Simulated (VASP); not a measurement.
# B16HN17 in VASP: further runs

The runs below take B16HN17 through single point, with PBEsol.

Program: VASP 6.6.1. These are calculated values, not measurements. Logs are shortened: lines on timing, memory, paths and dates and some standing lists are left out, and cuts for length are marked.

**1. The cell of the first run**

The cell holds a slab with vacuum, 34 atoms: a = 10.040 Å, b = 10.040 Å, c = 11.000 Å, α = 90.00°, β = 90.00°, γ = 120.00°.

**2. Single point, PBEsol**

INCAR reads:

```
SYSTEM = B16HN17
ALGO = Normal
EDIFF = 1E-6
ENCUT = 520
GGA = PS
GGA_COMPAT = .FALSE.
ISIF = 2
ISMEAR = 0
LASPH = .TRUE.
LCHARG = .FALSE.
LREAL = Auto
LWAVE = .FALSE.
NBANDS = 90
NELM = 120
NELMDL = -8
PREC = Accurate
SIGMA = 0.02
```

KPOINTS reads:

```
k-points
0
G
  2 2 1
  0 0 0
```

POSCAR reads:

```
B16HN17
1.0
   10.0400000000      0.0000000000      0.0000000000
   -5.0200000000      8.6948950000      0.0000000000
    0.0000000000      0.0000000000     11.0000000000
B N H
16 17 1
Direct
   -0.0014019527     -0.0034660568      0.0877527273
   -0.0030666834      0.2454566731      0.0872680000
    0.0042157112      0.4999561237      0.0922666364
   -0.0010977804      0.7467398974      0.0945718182
    0.2478032326     -0.0049409452      0.0935753636
    0.2468707894      0.2461907821      0.0947960000
    0.2350143429      0.4952944228      0.0908473636
    0.2454271548      0.7403208434      0.1022902727
    0.4989668028     -0.0022448805      0.0884707273
    0.4989686256      0.2465651397      0.0946079091
    0.4999230852      0.4948294373      0.1086059091
    0.5030422685      0.7550791585      0.0932079091
    0.7494822302     -0.0017253802      0.0846032727
    0.7501432493      0.2478984508      0.0883986364
    0.7502557932      0.4969428613      0.0956144545
    0.7496295468      0.7471798107      0.0929800000
    0.1650944010      0.0798388020      0.0903827273
    0.1632455171      0.3279810740      0.0910625455
    0.1658893100      0.5815013292      0.0323824545
    0.1646083780      0.8300283097      0.0992734545
    0.4152556083      0.0805175911      0.0909688182
    0.4150370671      0.3308309071      0.1015648182
    0.4132979024      0.5834681155      0.1174270909
    0.4171530732      0.8314493735      0.0926703636
    0.6656465267      0.0805418582      0.0853441818
    0.6650786265      0.3302476913      0.0929583636
    0.6643638660      0.5800940667      0.1012538182
    0.6664977324      0.8308990505      0.0868688182
    0.9149648079      0.0793316078      0.0850088182
    0.9154605844      0.3295568262      0.0881257273
    0.9150765292      0.5808458872      0.0926326364
    0.9148906761      0.8298948981      0.0902039091
    0.1670828568      0.5817440004      0.1773203636
    0.3646247325      0.5900510587      0.2015121818
```

Potentials or basis: VASP PAW PBE potentials, release 64 (B, N, H).

On the command line:

```sh
> cat potpaw_PBE.64/B/POTCAR potpaw_PBE.64/N/POTCAR potpaw_PBE.64/H/POTCAR > POTCAR
> mpirun -np 1 vasp_std > vasp.out
```

OUTCAR:

```text
SYSTEM = B16HN17
   EDIFF = 1E-6
   ENCUT = 520
   GGA = PS
   ISIF = 2
   ISMEAR = 0
   LASPH = .TRUE.
   LREAL = Auto
   NELM = 120
   NELMDL = -8
   PREC = Accurate

 ion  position               nearest neighbor table
   1  0.999  0.997  0.088-  29 1.45  17 1.45  32 1.45
   2  0.997  0.245  0.087-  30 1.44  29 1.44  18 1.45
   3  0.004  0.500  0.092-  31 1.48  30 1.48  19 1.55  33 1.70
   4  0.999  0.747  0.095-  20 1.44  31 1.44  32 1.45
   5  0.248  0.995  0.094-  20 1.44  21 1.46  17 1.46
   6  0.247  0.246  0.095-  18 1.44  17 1.45  22 1.46
   7  0.235  0.495  0.091-  18 1.46  19 1.50  23 1.58  33 1.65
   8  0.245  0.740  0.102-  20 1.48  24 1.50  19 1.58  33 1.61
   9  0.499  0.998  0.088-  24 1.45  21 1.45  25 1.45
  10  0.499  0.247  0.095-  21 1.44  26 1.44  22 1.46
  11  0.500  0.495  0.109-  22 1.43  27 1.43  23 1.53
  12  0.503  0.755  0.093-  24 1.41  28 1.42  23 1.52
  13  0.749  0.998  0.085-  29 1.44  25 1.44  28 1.46
  14  0.750  0.248  0.088-  30 1.44  25 1.46  26 1.46
  15  0.750  0.497  0.096-  31 1.43  26 1.45  27 1.47
  16  0.750  0.747  0.093-  32 1.44  28 1.45  27 1.46
  17  0.165  0.080  0.090-   6 1.45   1 1.45   5 1.46
  18  0.163  0.328  0.091-   6 1.44   2 1.45   7 1.46
  19  0.166  0.582  0.032-   7 1.50   3 1.55   8 1.58  33 1.59
  20  0.165  0.830  0.099-   5 1.44   4 1.44   8 1.48
  21  0.415  0.081  0.091-  10 1.44   9 1.45   5 1.46
  22  0.415  0.331  0.102-  11 1.43   6 1.46  10 1.46
  23  0.413  0.583  0.117-  34 1.06  12 1.52  11 1.53   7 1.58
  24  0.417  0.831  0.093-  12 1.41   9 1.45   8 1.50
  25  0.666  0.081  0.085-  13 1.44   9 1.45  14 1.46
  26  0.665  0.330  0.093-  10 1.44  15 1.45  14 1.46
  27  0.664  0.580  0.101-  11 1.43  16 1.46  15 1.47
  28  0.666  0.831  0.087-  12 1.42  16 1.45  13 1.46
  29  0.915  0.079  0.085-  13 1.44   2 1.44   1 1.45
  30  0.915  0.330  0.088-  14 1.44   2 1.44   3 1.48
  31  0.915  0.581  0.093-  15 1.43   4 1.44   3 1.48
  32  0.915  0.830  0.090-  16 1.44   1 1.45   4 1.45
  33  0.167  0.582  0.177-  19 1.59   8 1.61   7 1.65   3 1.70
  34  0.365  0.590  0.202-  23 1.06

  LATTYP: Found a hexagonal cell.
 ALAT       =    10.0400000000
 C/A-ratio  =     1.0956175299

  Lattice vectors:

 A1 = (  10.0400000000,   0.0000000000,   0.0000000000)
 A2 = (  -5.0200000000,   8.6948950000,   0.0000000000)
 A3 = (   0.0000000000,   0.0000000000,  11.0000000000)

Analysis of symmetry for initial positions (statically):
=====================================================================
 Subroutine PRICEL returns:
 Original cell was already a primitive cell.

 Routine SETGRP: Setting up the symmetry group for a
 hexagonal supercell.

 Subroutine GETGRP returns: Found  1 space group operations
 (whereof  1 operations were pure point group operations)
 out of a pool of 24 trial point group operations.

The static configuration has the point symmetry C_1 .

Analysis of symmetry for dynamics (positions and initial velocities):
=====================================================================
 Subroutine PRICEL returns:
 Original cell was already a primitive cell.

 Routine SETGRP: Setting up the symmetry group for a
 hexagonal supercell.

 Subroutine GETGRP returns: Found  1 space group operations
 (whereof  1 operations were pure point group operations)
 out of a pool of 24 trial point group operations.

The dynamic configuration has the point symmetry C_1 .

 Subroutine INISYM returns: Found  1 space group operations
 (whereof  1 operations are pure point group operations),
 and found     1 'primitive' translations

----------------------------------------------------------------------------------------

                                     Primitive cell

  volume of cell :     960.2642

  direct lattice vectors                    reciprocal lattice vectors
    10.040000000  0.000000000  0.000000000     0.099601594  0.057505007  0.000000000
    -5.020000000  8.694895000  0.000000000     0.000000000  0.115010014  0.000000000
     0.000000000  0.000000000 11.000000000     0.000000000  0.000000000  0.090909091

  length of vectors
    10.040000000 10.039999953 11.000000000     0.115010014  0.115010014  0.090909091

  position of ions in fractional coordinates (direct lattice)
     0.998598047  0.996533943  0.087752727
     0.996933317  0.245456673  0.087268000
     0.004215711  0.499956124  0.092266636
     0.998902220  0.746739897  0.094571818
     0.247803233  0.995059055  0.093575364
     0.246870789  0.246190782  0.094796000
[... 26 lines left out ...]
     0.167082857  0.581744000  0.177320364
     0.364624732  0.590051059  0.201512182

  ion indices of the primitive-cell ions
   primitive index   ion index
                 1           1
                 2           2
                 3           3
                 4           4
                 5           5
                 6           6
[... 26 lines left out ...]
                33          33
                34          34

----------------------------------------------------------------------------------------

 KPOINTS: k-points

Automatic generation of k-mesh.
 Grid dimensions read from file:
 generate k-points for:    2    2    1

 Generating k-lattice:

  Cartesian coordinates                     Fractional coordinates (reciprocal lattice)
     0.049800797  0.028752504  0.000000000     0.500000000  0.000000000  0.000000000
     0.000000000  0.057505007  0.000000000     0.000000000  0.500000000  0.000000000
     0.000000000  0.000000000  0.090909091     0.000000000  0.000000000  1.000000000

  Length of vectors
     0.057505007  0.057505007  0.090909091

  Shift w.r.t. Gamma in fractional coordinates (k-lattice)
     0.000000000  0.000000000  0.000000000

 Subroutine IBZKPT returns following result:
 ===========================================

 Found      4 irreducible k-points:

 Following reciprocal coordinates:
            Coordinates               Weight
  0.000000  0.000000  0.000000      1.000000
  0.500000  0.000000  0.000000      1.000000
  0.000000  0.500000  0.000000      1.000000
  0.500000  0.500000  0.000000      1.000000
   k-points           NKPTS =      4   k-points in BZ     NKDIM =      4   number of bands    NBANDS=     90
   number of dos      NEDOS =    301   number of ions     NIONS =     34
   total plane-waves  NPLWV = 537600
   dimension x,y,z NGX =    80 NGY =   80 NGZ =   84
   dimension x,y,z NGXF=   160 NGYF=  160 NGZF=  168
   ions per type =              16  17   1
   NGX,Y,Z   is equivalent  to a cutoff of  13.25, 13.25, 12.70 a.u.
   NGXF,Y,Z  is equivalent  to a cutoff of  26.49, 26.49, 25.39 a.u.
 SYSTEM =  B16HN17
   PREC   = accura    normal or accurate (medium, high low for compatibility)
   ISTART =      0    job   : 0-new  1-cont  2-samecut
   ICHARG =      2    charge: 1-file 2-atom 10-const
   ISPIN  =      1    spin polarized calculation?
   LNONCOLLINEAR =      F non collinear calculations
   LSORBIT =      F    spin-orbit coupling
   LASPH  =      T    aspherical Exc in radial PAW
   ENCUT  =  520.0 eV  38.22 Ry    6.18 a.u.  18.67 18.67 20.45*2*pi/ulx,y,z
   NELM   =    120;   NELMIN=  2; NELMDL= -8     # of ELM steps
   EDIFF  = 0.1E-05   stopping-criterion for ELM
   LREAL  =      T    real-space projection
   EDIFFG = 0.1E-04   stopping-criterion for IOM
   NSW    =      0    number of steps for IOM
   IBRION =     -1    ionic relax: 0-MD 1-quasi-New 2-CG
   NFREE  =      0    steps in history (QN), initial steepest desc. (CG)
   ISIF   =      2    stress and relaxation
   ISYM   =      2    0-nonsym 1-usesym 2-fastsym
   POTIM  = 0.5000    time-step for ionic-motion
   TEBEG  =    0.0;   TEEND  =   0.0 temperature during run
   PSTRESS=    0.0 pullay stress
   NELECT =     134.0000    total number of electrons
   NUPDOWN=      -1.0000    fix difference up-down
   EMIN   =  10.00;   EMAX   =-10.00  energy-range for DOS
   EFERMI =   0.00;   METHOD = LEGACY
   ISMEAR =     0;   SIGMA  =   0.02  broadening in eV -4-tet -1-fermi 0-gaus
   EFERMI_NEDOS =   21; number of points for ismear=-14 and -15
   IALGO  =     38    algorithm
   IMIX   =      4    mixing-type and parameters
     AMIX     =   0.40;   BMIX     =  1.00
     AMIX_MAG =   1.60;   BMIX_MAG =  1.00
  volume/ion in A,a.u.               =      28.24       190.59
  Fermi-wavevector in a.u.,A,eV,Ry     =   0.849140  1.604643  9.810337  0.721039
  Thomas-Fermi vector in A             =   1.964914
   LORBIT       =      0    0 simple, 1 ext, 2 COOP (PROOUT), +10 PAW based schemes
   GGA     = PS    functional components
   LHFCALC =     F    Hartree Fock is set to
   AEXX    =    0.0000 exact exchange contribution
   IVDW    =     0    specifies the selected vdW correction
   LEPSILON=     F    determine dielectric tensor
   LRPA    =     F    only Hartree local field effects (RPA)
 non-spin polarized calculation
 Gauss-broadening in eV      SIGMA  =   0.02
  energy-cutoff  :      520.00
  volume of cell :      960.26
 maximum number of plane-waves:     25874
 NGX is ok and might be reduce to    80
   NGX = 37   NGY = 37   NGZ = 41

 number of electron     134.0000001 magnetization

 Free energy of the ion-electron system (eV)
  ---------------------------------------------------
  ext. energy  EPLUGINS =         0.00000000
  ---------------------------------------------------
  free energy    TOTEN  =      -299.90923928 eV

  energy without entropy =     -299.90923928  energy(sigma->0) =     -299.90923928

 E-fermi :  -2.7969     XC(G=0):  -3.8921

 val. band max:       -2.9622384630   @ k =   0.5000   0.5000   0.0000
 cond. band min:       0.9358188820   @ k =   0.5000   0.5000   0.0000
 fundamental gap:      3.8980573450
 Fermi energy:        -2.7969333390

 k-point     1 :       0.0000    0.0000    0.0000
  band No.  band energies     occupation
      1     -23.3011      2.00000
      2     -21.2392      2.00000
      3     -20.5326      2.00000
      4     -19.9211      2.00000
      5     -19.7868      2.00000
      6     -19.7485      2.00000
[... 71 lines left out ...]
     78       2.9915      0.00000
     79       3.2262      0.00000

 k-point     2 :       0.5000    0.0000    0.0000
  band No.  band energies     occupation
      1     -23.2995      2.00000
      2     -21.2571      2.00000
      3     -20.4501      2.00000
      4     -20.2331      2.00000
      5     -19.9433      2.00000
      6     -19.4429      2.00000
[... 71 lines left out ...]
     78       2.9813      0.00000
     79       3.1350      0.00000

 k-point     3 :       0.0000    0.5000    0.0000
  band No.  band energies     occupation
      1     -23.3000      2.00000
      2     -21.2154      2.00000
      3     -20.6102      2.00000
      4     -20.2446      2.00000
      5     -19.6656      2.00000
      6     -19.5053      2.00000
[... 71 lines left out ...]
     78       2.9220      0.00000
     79       3.1170      0.00000

 k-point     4 :       0.5000    0.5000    0.0000
  band No.  band energies     occupation
      1     -23.2996      2.00000
      2     -21.2533      2.00000
      3     -20.4159      2.00000
      4     -20.3141      2.00000
      5     -19.9114      2.00000
      6     -19.4085      2.00000
[... 71 lines left out ...]
     78       2.9914      0.00000
     79       3.1481      0.00000
 [bands above 79 left out]

------------------------ aborting loop because EDIFF is reached ----------------------------------------

  FORCE on cell =-STRESS in cart. coord.  units (eV):
  Direction    XX          YY          ZZ          XY          YZ          ZX
  --------------------------------------------------------------------------------------
  -------------------------------------------------------------------------------------
  Total       -4.1609143     -3.0957659      0.0860736      0.3170842     -0.5254212      1.0401833
  in kB       -6.9423837     -5.1652097      0.1436116      0.5290472     -0.8766524      1.7355205
  external PRESSURE =      -3.9879939 kB  Pullay stress =       0.0000000 kB

 VOLUME and BASIS-vectors are now :
 -----------------------------------------------------------------------------
  energy-cutoff  :      520.00
  volume of cell :      960.26
      direct lattice vectors                 reciprocal lattice vectors
    10.040000000  0.000000000  0.000000000     0.099601594  0.057505007  0.000000000
    -5.020000000  8.694895000  0.000000000     0.000000000  0.115010014  0.000000000
     0.000000000  0.000000000 11.000000000     0.000000000  0.000000000  0.090909091

 POSITION                                       TOTAL-FORCE (eV/Angst)
 -----------------------------------------------------------------------------------
      5.02332      8.66476      0.96528        -0.016115      0.007275      0.042542
      8.77702      2.13422      0.95995        -0.015862     -0.016539     -0.014621
     -2.46745      4.34707      1.01493         0.084664      0.085693      0.367002
      6.28034      6.49283      1.04029        -0.044532      0.023179      0.000011
     -2.50725      8.65193      1.02933         0.005138     -0.013214      0.050249
      1.24270      2.14060      1.04276        -0.051921      0.060166     -0.049278
[... 26 lines left out ...]
     -1.24284      5.05820      1.95052        -0.368111     -0.354696     -0.442834
      0.69878      5.13043      2.21663         1.154868     -0.082590      0.337239
 -----------------------------------------------------------------------------------
    total drift:                                0.001795      0.015662      0.003126

  FREE ENERGIE OF THE ION-ELECTRON SYSTEM (eV)
  ---------------------------------------------------
  free  energy   TOTEN  =      -299.9092392803 eV

  energy  without entropy=     -299.9092392803  energy(sigma->0) =     -299.90923928
```

Wall time 31 min (1 thread of Oxide Virtual Turin-like, shared host); peak memory 1.1 GiB.

Results:

```
Free energy            : -299.9092 eV
Largest force          : 1.206 eV/Å
Band gap on the k mesh : 3.90 eV
```

Forces on the atoms (eV/Å):
```
B   -0.016  0.007  0.043
B   -0.016 -0.017 -0.015
B    0.085  0.086  0.367
B   -0.045  0.023  0.000
B    0.005 -0.013  0.050
B   -0.052  0.060 -0.049
B   -0.185  0.059  0.188
B   -0.068 -0.084 -0.196
B   -0.025  0.002  0.074
B    0.005  0.030  0.020
B    0.004 -0.023 -0.025
B   -0.054  0.065  0.014
B   -0.006 -0.011 -0.016
B    0.029  0.048  0.004
B    0.013  0.022 -0.017
B   -0.046  0.003 -0.003
N   -0.022  0.020  0.057
N   -0.046  0.045 -0.128
N   -0.035  0.116 -0.665
N    0.009 -0.046 -0.053
N   -0.001  0.029  0.026
N   -0.020  0.010  0.012
N   -0.073 -0.008  0.175
N   -0.093 -0.056  0.123
N    0.006  0.014 -0.009
N    0.003  0.010  0.021
N   -0.033  0.004 -0.029
N   -0.047 -0.008 -0.016
N   -0.010 -0.016  0.014
N    0.012  0.020  0.051
N   -0.016  0.028  0.051
N   -0.049  0.020  0.034
N   -0.368 -0.355 -0.443
H    1.155 -0.083  0.337
```

Caveat: there is no dipole correction, which matters where the two faces differ; the PAW data sets were made with another functional, which shifts forces and pressure a little.

**3. Single point, PBEsol**

INCAR reads:

```
PREC = Accurate
ENCUT = 520
EDIFF = 1E-6
ISMEAR = 0
SIGMA = 0.02
LREAL = Auto
LASPH = True
NELM = 120
ALGO = Normal
ISIF = 2
LWAVE = False
LCHARG = False
GGA = PS
NBANDS = 90
GGA_COMPAT = False
NELMDL = -8
```

KPOINTS reads:

```
regular mesh
0
Gamma
  2 2 1
```

POSCAR reads:

```
B16HN17
1.0
   10.0400000000      0.0000000000      0.0000000000
   -5.0200000000      8.6948950000      0.0000000000
    0.0000000000      0.0000000000     11.0000000000
B N H
16 17 1
Direct
   -0.0017736065     -0.0032019938      0.0893632727
   -0.0027932473      0.2458786449      0.0905915455
    0.0059414931      0.5003610739      0.0899060909
   -0.0016786935      0.7467549637      0.0878480909
    0.2472534747     -0.0051046045      0.0895281818
    0.2462122813      0.2468124112      0.0926503636
    0.2369655946      0.4983879621      0.0996472727
    0.2436583418      0.7386750501      0.0934037273
    0.4982883236     -0.0031064205      0.0906730909
    0.4991287308      0.2459941149      0.0880084545
    0.5014612796      0.4933930772      0.0971478182
    0.5021288948      0.7547159569      0.1010663636
    0.7491122889     -0.0017405616      0.0895885455
    0.7505050636      0.2478882149      0.0874555455
    0.7512531266      0.4968279663      0.0865422727
    0.7492211581      0.7472753840      0.0910274545
    0.1646904532      0.0800817031      0.0900499091
    0.1634503906      0.3291117374      0.0952466364
    0.1713447430      0.5817727529      0.0222679091
    0.1639806558      0.8296390008      0.0896186364
    0.4149076058      0.0799526619      0.0886609091
    0.4150676553      0.3303002509      0.0915983636
    0.4151366973      0.5807865420      0.1252455455
    0.4158216141      0.8300816744      0.0965787273
    0.6651382252      0.0801688807      0.0889608182
    0.6652344587      0.3300864473      0.0866355455
    0.6650862092      0.5798090719      0.0903473636
    0.6655359925      0.8306962879      0.0931383636
    0.9145779356      0.0794026840      0.0890143636
    0.9154962408      0.3294817246      0.0883894545
    0.9157360852      0.5809751584      0.0858784545
    0.9142221558      0.8300652279      0.0887260909
    0.1599993582      0.5790574814      0.1665943636
    0.4141335755      0.5776085853      0.2195095455
```

Potentials or basis: VASP PAW PBE potentials, release 64 (B, N, H).

On the command line:

```sh
> cat potpaw_PBE.64/B/POTCAR potpaw_PBE.64/N/POTCAR potpaw_PBE.64/H/POTCAR > POTCAR
> mpirun -np 1 vasp_std > vasp.out
```

Run time: 32 min. Hardware: 1 thread of Oxide Virtual Turin-like, shared host; peak memory 1.1 GiB.

Results (log left out):

| Item | Value |
| --- | --- |
| Free energy | -300.4321 eV |
| Largest force | 0.138 eV/Å |
| Band gap on the k mesh | 3.79 eV |

Forces in eV/Å, atoms in the order of the input:
```
B   -0.002 -0.005 -0.002
B   -0.001 -0.002  0.003
B   -0.032 -0.016 -0.004
B   -0.006 -0.002  0.001
B   -0.001 -0.003 -0.005
B    0.005  0.004 -0.006
B    0.058 -0.022 -0.005
B    0.002  0.038  0.002
B    0.001 -0.001  0.000
B   -0.003  0.000 -0.001
B   -0.002  0.016 -0.002
B    0.012 -0.008 -0.010
B    0.003 -0.004 -0.003
B    0.006  0.002 -0.001
B    0.003  0.009 -0.001
B   -0.005 -0.005  0.005
N    0.005 -0.002 -0.001
N    0.005  0.007  0.000
N    0.000  0.001 -0.130
N    0.003  0.005 -0.003
N   -0.001  0.003 -0.002
N   -0.003 -0.016  0.002
N   -0.007 -0.003 -0.023
N   -0.013  0.000  0.000
N   -0.005  0.001 -0.001
N   -0.004 -0.005  0.000
N    0.000  0.007 -0.004
N    0.005 -0.003  0.002
N    0.005  0.001  0.001
N   -0.003 -0.002  0.002
N    0.000  0.002  0.001
N    0.008  0.002 -0.002
N   -0.005  0.008  0.138
H   -0.027 -0.005  0.050
```

Levels at points of the mesh, in eV from the valence-band top:
| k point | band 65 | band 66 | band 67 | band 68 | band 69 | band 70 |
| --- | --- | --- | --- | --- | --- | --- |
| (0.00, 0.00, 0.00) | -1.21 | -0.48 | 0.00 | 3.81 | 3.98 | 4.26 |
| (0.50, 0.00, 0.00) | -0.80 | -0.20 | -0.14 | 3.84 | 4.10 | 4.31 |
| (0.00, 0.50, 0.00) | -0.89 | -0.36 | -0.14 | 3.82 | 4.06 | 4.26 |
| (0.50, 0.50, 0.00) | -0.88 | -0.38 | 0.00 | 3.79 | 4.08 | 4.28 |

Caveat: there is no dipole correction, which matters where the two faces differ; the PAW data sets were made with another functional, which shifts forces and pressure a little.
